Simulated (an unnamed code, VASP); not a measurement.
# One calculation of Co, two programs

File INCAR:

```
  PREC = Accurate
  ENCUT = 600
  EDIFF = 1E-6
  ISMEAR = -1
  SIGMA = 0.05
  LREAL = F
  LASPH = T
  NELM = 200
  ALGO = Normal
  ISIF = 2
  LWAVE = F
  LCHARG = F
  ISPIN = 2
  MAGMOM = 1.558 1.558
  LORBIT = 11
  LMAXMIX = 4
  GGA = CA
  NBANDS = 28
  GGA_COMPAT = F
```

File KPOINTS:

```
regular mesh
0
Gamma
  9 9 5
```

Contents of POSCAR:

```
Co
1.0
    2.4273810165      0.0000000000      0.0000000000
   -1.2136905082      2.1021736250      0.0000000000
    0.0000000000      0.0000000000      3.9230481332
Co
2
Direct
    0.3333333333      0.6666666667      0.2500000000
    0.6666666667      0.3333333333      0.7500000000
```

Input for the unnamed code:

```yaml
crystal:
  lattice:
    - [2.4273810165, 0.0, 0.0]
    - [-1.2136905082, 2.102173625, 0.0]
    - [0.0, 0.0, 3.9230481332]
  atoms:
    - { symbol: Co, position: [0.3333333333, 0.6666666667, 0.25], spin: 1.558 }
    - { symbol: Co, position: [0.6666666667, 0.3333333333, 0.75], spin: 1.558 }
hamiltonian:
  xc: lda
  pseudopotentials:
    kind: paw
    paw:
      Co: "pseudopotentials/Co.paw"
basis:
  ecutwfc: 420
  fft_grid_basis: typed
kpoints:
  mp_grid: { grid: [9, 9, 5], shift: [0, 0, 0] }
magnetization:
  spin_polarized: true
scf:
  occupations: { method: fermi_dirac, width: 0.05 }
  lower_state_search: "off"
output:
  stress: true
```

Alike in both runs: task single point; functional LDA; k mesh 9 × 9 × 5; occupations fermi-dirac, width 0.05 eV; collinear spin.

|  | VASP | unnamed code |
| --- | --- | --- |
| version | VASP 6.6.1 | unnamed code |
| potentials or method | VASP PAW LDA potentials, release 64 (Co_sv), cutoff 600 eV | plane waves (420 eV) with PAW, scalar-relativistic |
| valence electrons in the cell | 34 | 34 |

The unnamed code gave:

| Item | Value |
| --- | --- |
| pressure (GPa) | -0.2 |
| traceless stress, the component that is largest in VASP (GPa) | 0.08 |
| net moment per atom (μB) | 1.50 |
| size of the moment on the site where the two differ most (μB) | 1.55 |

Question: Which values does VASP return?

Answer: Pressure (GPa): -3.8; traceless stress, the component that is largest in VASP (GPa): 0.01; net moment per atom (μB): 1.49; size of the moment on the site where the two differ most (μB): 1.53.

LDA's correlation is that of Perdew and Zunger in VASP and of Perdew and Wang (1992) in the unnamed code. Site moments also hang on the region over which each program counts them.

How long it took:

|  | unnamed code | VASP |
| --- | --- | --- |
| wall time | 1.6 s | not given |
| run on | 2 threads | 1 core |
| processor | Arm Neoverse V1 | Intel Xeon Platinum 8488C (Sapphire Rapids) |
| launch command | `dft run input.yaml --threads 2 --pin off --max-ram 5120MiB --backend cpu --events-out ev --progress --plain --runs-dir out` | `mpirun -np 1 vasp_std > vasp.out` |

Each run was timed once on a host shared with other jobs, which can slow it. A time includes anything else that the run computed. The unnamed code was a development build. These times show the scale of the cost.
